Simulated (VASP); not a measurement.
# Y in VASP: notebook

Y is run at these levels: PBE; tasks: single point, relaxation of cell and atoms.

Program: VASP 6.6.1. These are calculated values, not measurements. Logs are shortened: lines on timing, memory, paths and dates and some standing lists are left out, and cuts for length are marked.

### Step 1. The cell of the first run

Symmetry: P6/mmm, No. 191, hexagonal system. The conventional cell has a = 3.449 Å, b = 3.449 Å, c = 3.235 Å, α = 90.00°, β = 90.00°, γ = 120.00°. Within 4.3 Å of Y (site symmetry 6/mmm) lie 8 Y at 3.24 to 3.45 Å.

The cell was generated, and may not be a known phase.

### Step 2. Single point, PBE

File INCAR:

```
ALGO = Fast
EDIFF = 1E-6
ENCUT = 520
GGA = PE
ISIF = 2
ISMEAR = 0
LASPH = T
LCHARG = T
LELF = T
LREAL = F
LVHAR = T
LWAVE = F
NBANDS = 12
NELM = 60
PREC = Accurate
SIGMA = 0.1
```

File KPOINTS:

```
k-points
0
Gamma
  6 6 6
```

File POSCAR:

```
Y
1.0
    3.4491444615      0.0000000000      0.0000000000
   -1.7245722307      2.9870467250      0.0000000000
    0.0000000000      0.0000000000      3.2352223591
Y
1
Direct
    0.0000000000      0.0000000000      0.0000000000
```

Potentials or basis: VASP PAW PBE potentials, release 64 (Y_sv).

Command:

```bash
$ cat potpaw_PBE.64/Y_sv/POTCAR > POTCAR
$ mpirun -np 1 vasp_std > vasp.out
```

OUTCAR:

```text
EDIFF = 1E-6
   ENCUT = 520
   GGA = PE
   ISIF = 2
   ISMEAR = 0
   LASPH = T
   LREAL = F
   NELM = 60
   PREC = Accurate

 ion  position               nearest neighbor table
   1  0.000  0.000  0.000-

  LATTYP: Found a hexagonal cell.
 ALAT       =     3.4491444615
 C/A-ratio  =     0.9379782132

  Lattice vectors:

 A1 = (   3.4491444615,   0.0000000000,   0.0000000000)
 A2 = (  -1.7245722307,   2.9870467250,   0.0000000000)
 A3 = (   0.0000000000,   0.0000000000,   3.2352223591)

Analysis of symmetry for initial positions (statically):
=====================================================================
 Subroutine PRICEL returns:
 Original cell was already a primitive cell.

 Routine SETGRP: Setting up the symmetry group for a
 hexagonal supercell.

 Subroutine GETGRP returns: Found 24 space group operations
 (whereof 24 operations were pure point group operations)
 out of a pool of 24 trial point group operations.

The static configuration has the point symmetry D_6h.

Analysis of symmetry for dynamics (positions and initial velocities):
=====================================================================
 Subroutine PRICEL returns:
 Original cell was already a primitive cell.

 Routine SETGRP: Setting up the symmetry group for a
 hexagonal supercell.

 Subroutine GETGRP returns: Found 24 space group operations
 (whereof 24 operations were pure point group operations)
 out of a pool of 24 trial point group operations.

The dynamic configuration has the point symmetry D_6h.

 Subroutine INISYM returns: Found 24 space group operations
 (whereof 24 operations are pure point group operations),
 and found     1 'primitive' translations

----------------------------------------------------------------------------------------

                                     Primitive cell

  volume of cell :      33.3317

  direct lattice vectors                    reciprocal lattice vectors
     3.449144461  0.000000000  0.000000000     0.289926969  0.167389414  0.000000000
    -1.724572231  2.987046725  0.000000000     0.000000000  0.334778827  0.000000000
     0.000000000  0.000000000  3.235222359     0.000000000  0.000000000  0.309097765

  length of vectors
     3.449144461  3.449144461  3.235222359     0.334778827  0.334778827  0.309097765

  position of ions in fractional coordinates (direct lattice)
     0.000000000  0.000000000  0.000000000

  ion indices of the primitive-cell ions
   primitive index   ion index
                 1           1

----------------------------------------------------------------------------------------

 KPOINTS: k-points

Automatic generation of k-mesh.
 Grid dimensions read from file:
 generate k-points for:    6    6    6

 Generating k-lattice:

  Cartesian coordinates                     Fractional coordinates (reciprocal lattice)
     0.048321162  0.027898236  0.000000000     0.166666667 -0.000000000  0.000000000
     0.000000000  0.055796471  0.000000000     0.000000000  0.166666667  0.000000000
     0.000000000  0.000000000  0.051516294     0.000000000  0.000000000  0.166666667

  Length of vectors
     0.055796471  0.055796471  0.051516294

  Shift w.r.t. Gamma in fractional coordinates (k-lattice)
     0.000000000  0.000000000  0.000000000

 Subroutine IBZKPT returns following result:
 ===========================================

 Found     28 irreducible k-points:

 Following reciprocal coordinates:
            Coordinates               Weight
  0.000000  0.000000  0.000000      1.000000
  0.166667  0.000000  0.000000      6.000000
  0.333333  0.000000  0.000000      6.000000
  0.500000  0.000000  0.000000      3.000000
  0.166667  0.166667  0.000000      6.000000
  0.333333  0.166667  0.000000     12.000000
[... 16 lines left out ...]
  0.166667  0.000000  0.500000      6.000000
  0.333333  0.000000  0.500000      6.000000
 [... further k-points ...]
   k-points           NKPTS =     28   k-points in BZ     NKDIM =     28   number of bands    NBANDS=     12
   number of dos      NEDOS =    301   number of ions     NIONS =      1
   total plane-waves  NPLWV =  18816
   dimension x,y,z NGX =    28 NGY =   28 NGZ =   24
   dimension x,y,z NGXF=    56 NGYF=   56 NGZF=   48
   ions per type =               1
   NGX,Y,Z   is equivalent  to a cutoff of  13.50, 13.50, 12.33 a.u.
   NGXF,Y,Z  is equivalent  to a cutoff of  26.99, 26.99, 24.67 a.u.
 SYSTEM =  unknown system
   PREC   = accura    normal or accurate (medium, high low for compatibility)
   ISTART =      0    job   : 0-new  1-cont  2-samecut
   ICHARG =      2    charge: 1-file 2-atom 10-const
   ISPIN  =      1    spin polarized calculation?
   LNONCOLLINEAR =      F non collinear calculations
   LSORBIT =      F    spin-orbit coupling
   LASPH  =      T    aspherical Exc in radial PAW
   ENCUT  =  520.0 eV  38.22 Ry    6.18 a.u.   6.41  6.41  6.02*2*pi/ulx,y,z
   NELM   =     60;   NELMIN=  2; NELMDL= -5     # of ELM steps
   EDIFF  = 0.1E-05   stopping-criterion for ELM
   LREAL  =      F    real-space projection
   EDIFFG = 0.1E-04   stopping-criterion for IOM
   NSW    =      0    number of steps for IOM
   IBRION =     -1    ionic relax: 0-MD 1-quasi-New 2-CG
   NFREE  =      0    steps in history (QN), initial steepest desc. (CG)
   ISIF   =      2    stress and relaxation
   ISYM   =      2    0-nonsym 1-usesym 2-fastsym
   POTIM  = 0.5000    time-step for ionic-motion
   TEBEG  =    0.0;   TEEND  =   0.0 temperature during run
   PSTRESS=    0.0 pullay stress
   NELECT =      11.0000    total number of electrons
   NUPDOWN=      -1.0000    fix difference up-down
   EMIN   =  10.00;   EMAX   =-10.00  energy-range for DOS
   EFERMI =   0.00;   METHOD = LEGACY
   ISMEAR =     0;   SIGMA  =   0.10  broadening in eV -4-tet -1-fermi 0-gaus
   EFERMI_NEDOS =   21; number of points for ismear=-14 and -15
   IALGO  =     68    algorithm
   IMIX   =      4    mixing-type and parameters
     AMIX     =   0.40;   BMIX     =  1.00
     AMIX_MAG =   1.60;   BMIX_MAG =  1.00
  volume/ion in A,a.u.               =      33.33       224.93
  Fermi-wavevector in a.u.,A,eV,Ry     =   1.131323  2.137890 17.413979  1.279891
  Thomas-Fermi vector in A             =   2.268022
   LORBIT       =      0    0 simple, 1 ext, 2 COOP (PROOUT), +10 PAW based schemes
   GGA     = PE    functional components
   LHFCALC =     F    Hartree Fock is set to
   AEXX    =    0.0000 exact exchange contribution
   IVDW    =     0    specifies the selected vdW correction
   LEPSILON=     F    determine dielectric tensor
   LRPA    =     F    only Hartree local field effects (RPA)
 non-spin polarized calculation
 RMM-DIIS sequential band-by-band and
 Gauss-broadening in eV      SIGMA  =   0.10
  energy-cutoff  :      520.00
  volume of cell :       33.33
 maximum number of plane-waves:       912
 NGX is ok and might be reduce to    28

 number of electron      11.0000000 magnetization

 Free energy of the ion-electron system (eV)
  ---------------------------------------------------
  ext. energy  EPLUGINS =         0.00000000
  ---------------------------------------------------
  free energy    TOTEN  =        -5.97524711 eV

  energy without entropy =       -5.95454235  energy(sigma->0) =       -5.96489473

 E-fermi :   2.8185     XC(G=0):  -9.3474

 val. band max:        2.8180223071   @ k =   0.3333   0.1667   0.3333
 cond. band min:       2.8627939325   @ k =   0.5000   0.0000   0.0000
 fundamental gap:      0.0447716254
 Fermi energy:         2.8185063687

 k-point     1 :       0.0000    0.0000    0.0000
  band No.  band energies     occupation
      1     -39.9660      2.00000
      2     -19.6440      2.00000
      3     -19.6080      2.00000
      4     -19.6080      2.00000
      5      -1.6565      2.00000
      6       2.3717      2.00000
      7       4.6919      0.00000
      8       4.6919      0.00000
      9       8.3342      0.00000
     10       8.3342      0.00000
     11      12.1029      0.00000
     12      13.1289      0.00000

 k-point     2 :       0.1667    0.0000    0.0000
  band No.  band energies     occupation
      1     -39.9488      2.00000
      2     -19.7695      2.00000
      3     -19.6443      2.00000
      4     -19.6272      2.00000
      5      -1.0212      2.00000
      6       2.6346      1.99069
      7       3.9288      0.00000
      8       5.3219      0.00000
      9       7.4784      0.00000
     10       8.2000      0.00000
     11      13.4504      0.00000
     12      14.2569      0.00000

 k-point     3 :       0.3333    0.0000    0.0000
  band No.  band energies     occupation
      1     -39.9140      2.00000
      2     -20.0783      2.00000
      3     -19.7159      2.00000
      4     -19.5933      2.00000
      5       0.3842      2.00000
      6       2.6853      1.94047
      7       3.5207      0.00000
      8       6.3652      0.00000
      9       7.0205      0.00000
     10       7.9486      0.00000
     11      11.3037      0.00000
     12      13.2694      0.00000
[... 286 lines left out ...]
 k-point    23 :       0.1667    0.0000    0.5000
  band No.  band energies     occupation
      1     -39.8753      2.00000
      2     -20.3651      2.00000
      3     -19.6909      2.00000
      4     -19.5748      2.00000
      5       1.7871      2.00000
      6       2.3523      2.00000
      7       4.7734      0.00000
      8       5.6874      0.00000
      9       5.9407      0.00000
     10       6.5589      0.00000
     11      10.8585      0.00000
     12      13.8184      0.00000

 k-point    24 :       0.3333    0.0000    0.5000
  band No.  band energies     occupation
      1     -39.8420      2.00000
      2     -20.3083      2.00000
      3     -19.9803      2.00000
      4     -19.6428      2.00000
      5       1.5848      2.00000
      6       2.6897      1.93159
      7       5.2005      0.00000
      8       5.2050      0.00000
      9       7.0790      0.00000
     10       7.5581      0.00000
     11      10.5911      0.00000
     12      13.0549      0.00000

 [... further k-points ...]

------------------------ aborting loop because EDIFF is reached ----------------------------------------

  FORCE on cell =-STRESS in cart. coord.  units (eV):
  Direction    XX          YY          ZZ          XY          YZ          ZX
  --------------------------------------------------------------------------------------
  -------------------------------------------------------------------------------------
  Total       -0.0478368     -0.0478368      0.0428897     -0.0000000     -0.0000000     -0.0000000
  in kB       -2.2994015     -2.2994015      2.0616065     -0.0000000     -0.0000000     -0.0000000
  external PRESSURE =      -0.8457322 kB  Pullay stress =       0.0000000 kB

 VOLUME and BASIS-vectors are now :
 -----------------------------------------------------------------------------
  energy-cutoff  :      520.00
  volume of cell :       33.33
      direct lattice vectors                 reciprocal lattice vectors
     3.449144461  0.000000000  0.000000000     0.289926969  0.167389414  0.000000000
    -1.724572231  2.987046725  0.000000000     0.000000000  0.334778827  0.000000000
     0.000000000  0.000000000  3.235222359     0.000000000  0.000000000  0.309097765

 POSITION                                       TOTAL-FORCE (eV/Angst)
 -----------------------------------------------------------------------------------
      0.00000      0.00000      0.00000         0.000000      0.000000      0.000000
 -----------------------------------------------------------------------------------
    total drift:                               -0.000000     -0.000000      0.000000

  FREE ENERGIE OF THE ION-ELECTRON SYSTEM (eV)
  ---------------------------------------------------
  free  energy   TOTEN  =        -5.9752471056 eV

  energy  without entropy=       -5.9545423516  energy(sigma->0) =       -5.96489473
```

Run time: 7.8 s. Hardware: 1 thread of Intel Xeon 6975P-C (Granite Rapids), shared host; peak memory 0.16 GiB.

Results:

```yaml
Free_energy: -5.9752 eV
Pressure: -0.1 GPa
Band_gap_on_the_k_mesh: zero (an odd number of electrons rules out a gap without spin polarisation)
```

Levels at points of the mesh, in eV from the Fermi level:
```
           k point  band 4  band 5  band 6  band 7  band 8  band 9
(0.00, 0.00, 0.00)  -22.43   -4.48   -0.45    1.87    1.87    5.52
(0.50, 0.00, 0.00)  -22.39   -1.78    0.04    0.67    3.12    5.01
(0.00, 0.00, 0.50)  -22.36   -1.77    0.09    2.50    2.50    3.15
(0.50, 0.00, 0.50)  -22.49   -1.54   -0.26    2.17    4.26    4.39
```

### Step 3. Single point, PBE

This run uses another cell than the first one, of 32.93 Å³/atom.

File INCAR:

```
SYSTEM = Y
ALGO = Normal
EDIFF = 1E-6
ENCUT = 520
GGA = PE
ISIF = 2
ISMEAR = 0
LASPH = .TRUE.
LCHARG = .FALSE.
LREAL = .FALSE.
LWAVE = .FALSE.
NBANDS = 12
NELM = 100
PREC = Accurate
SIGMA = 0.1
```

File KPOINTS:

```
k-points
0
G
  6 6 4
  0 0 0
```

File POSCAR:

```
Y
1.0
    1.7262374407     -2.9785123139      0.0000000000
    1.7262374407      2.9785123139      0.0000000000
    0.0000000000      0.0000000000      3.2023509606
Y
1
Direct
    0.0000000000      0.0000000000      0.0000000000
```

Potentials or basis: VASP PAW PBE potentials, release 64 (Y_sv).

Command:

```bash
$ cat potpaw_PBE.64/Y_sv/POTCAR > POTCAR
$ mpirun -np 1 vasp_std > vasp.out
```

OUTCAR:

```text
SYSTEM = Y
   EDIFF = 1E-6
   ENCUT = 520
   GGA = PE
   ISIF = 2
   ISMEAR = 0
   LASPH = .TRUE.
   LREAL = .FALSE.
   NELM = 100
   PREC = Accurate

 ion  position               nearest neighbor table
   1  0.000  0.000  0.000-

  LATTYP: Found a base centered orthorhombic cell.
 ALAT       =     3.4524748814
 B/A-ratio  =     1.7254360517
 C/A-ratio  =     0.9275522837

  Lattice vectors:

 A1 = (   1.7262374407,  -2.9785123139,   0.0000000000)
 A2 = (   1.7262374407,   2.9785123139,   0.0000000000)
 A3 = (   0.0000000000,   0.0000000000,   3.2023509606)
[... 540 lines left out ...]

 [... further k-points ...]

------------------------ aborting loop because EDIFF is reached ----------------------------------------

  FORCE on cell =-STRESS in cart. coord.  units (eV):
  Direction    XX          YY          ZZ          XY          YZ          ZX
  --------------------------------------------------------------------------------------
  -------------------------------------------------------------------------------------
  Total       -0.0037623      0.0094920      0.0184758      0.0000000      0.0000000      0.0000000
  in kB       -0.1830476      0.4618177      0.8989075      0.0000000      0.0000000      0.0000000
  external PRESSURE =       0.3925592 kB  Pullay stress =       0.0000000 kB

 VOLUME and BASIS-vectors are now :
 -----------------------------------------------------------------------------
  energy-cutoff  :      520.00
  volume of cell :       32.93
      direct lattice vectors                 reciprocal lattice vectors
     1.726237441 -2.978512314  0.000000000     0.289647292 -0.167869039  0.000000000
     1.726237441  2.978512314  0.000000000     0.289647292  0.167869039  0.000000000
     0.000000000  0.000000000  3.202350961     0.000000000  0.000000000  0.312270583

 POSITION                                       TOTAL-FORCE (eV/Angst)
 -----------------------------------------------------------------------------------
      0.00000      0.00000      0.00000         0.000000      0.000000      0.000000
 -----------------------------------------------------------------------------------
    total drift:                               -0.000000      0.000000      0.000000

  FREE ENERGIE OF THE ION-ELECTRON SYSTEM (eV)
  ---------------------------------------------------
  free  energy   TOTEN  =        -6.0076556433 eV

  energy  without entropy=       -5.9895783133  energy(sigma->0) =       -5.99861698
```

OSZICAR:

```text
N       E                     dE             d eps       ncg     rms          rms(c)
DAV:   1     0.262824966149E+02    0.26282E+02   -0.54314E+03   936   0.824E+02
DAV:   2    -0.495029532565E+01   -0.31233E+02   -0.30426E+02  1140   0.171E+02
DAV:   3    -0.623269619812E+01   -0.12824E+01   -0.12630E+01  1332   0.221E+01
DAV:   4    -0.626012946744E+01   -0.27433E-01   -0.27403E-01  1088   0.315E+00
DAV:   5    -0.626054398381E+01   -0.41452E-03   -0.41450E-03  1204   0.303E-01    0.225E+01
DAV:   6    -0.604306998665E+01    0.21747E+00   -0.26570E-01  1000   0.314E+00    0.129E+01
DAV:   7    -0.600910311814E+01    0.33967E-01   -0.29457E-01  1068   0.317E+00    0.111E+00
DAV:   8    -0.600777730385E+01    0.13258E-02   -0.36037E-02  1048   0.134E+00    0.252E-01
DAV:   9    -0.600767591595E+01    0.10139E-03   -0.84926E-04  1084   0.234E-01    0.127E-01
DAV:  10    -0.600765496968E+01    0.20946E-04   -0.77979E-05  1112   0.767E-02    0.287E-02
DAV:  11    -0.600765639099E+01   -0.14213E-05   -0.92679E-06  1052   0.258E-02    0.944E-03
DAV:  12    -0.600765564335E+01    0.74765E-06   -0.19160E-06  1000   0.110E-02
   1 F= -.60076556E+01 E0= -.59986170E+01  d E =-.180773E-01
```

stdout:

```text
POSCAR found type information on POSCAR Y
 POSCAR found :  1 types and       1 ions
 scaLAPACK will be used
 LDA part: xc-table for (Slater+PW92), standard interpolation
 POSCAR, INCAR and KPOINTS ok, starting setup
 FFT: planning ... GRIDC
 FFT: planning ... GRID_SOFT
 FFT: planning ... GRID
 WAVECAR not read
 entering main loop
```

Run time: 6.7 s. Hardware: 1 thread of Intel Xeon 6975P-C (Granite Rapids), shared host; peak memory 0.16 GiB.

What came out:

- Free energy: -6.0077 eV
- Pressure: 0.0 GPa
- Band gap on the k mesh: zero (an odd number of electrons rules out a gap without spin polarisation)

Levels at points of the mesh, in eV from the Fermi level:
| k point | band 2 | band 3 | band 4 | band 5 | band 6 | band 7 | band 8 | band 9 | band 10 | band 11 |
| --- | --- | --- | --- | --- | --- | --- | --- | --- | --- | --- |
| (0.00, 0.00, 0.00) | -22.35 | -22.34 | -22.32 | -4.43 | -0.39 | 1.89 | 1.95 | 5.68 | 5.69 | 9.32 |
| (0.50, 0.00, 0.00) | -22.97 | -22.49 | -22.25 | -1.75 | 0.09 | 0.72 | 3.31 | 5.19 | 5.79 | 7.82 |
| (0.50, 0.50, 0.00) | -22.97 | -22.49 | -22.25 | -1.74 | 0.10 | 0.75 | 3.31 | 5.17 | 5.80 | 7.85 |
| (0.00, 0.00, 0.50) | -23.13 | -22.27 | -22.27 | -1.67 | 0.23 | 2.56 | 2.61 | 3.18 | 3.20 | 8.39 |
| (0.50, 0.00, 0.50) | -23.02 | -22.85 | -22.41 | -1.51 | -0.18 | 2.21 | 4.40 | 4.51 | 6.06 | 6.88 |
| (0.50, 0.50, 0.50) | -23.02 | -22.86 | -22.41 | -1.51 | -0.18 | 2.18 | 4.42 | 4.54 | 6.07 | 6.89 |

Caveat: the k points lie up to 0.49 Å⁻¹ apart, too coarse for converged energies and pressures of a metal.

(Continued in part 2 of 2.)

The gap in the log of VASP goes by the Fermi energy; the results here count the filled bands.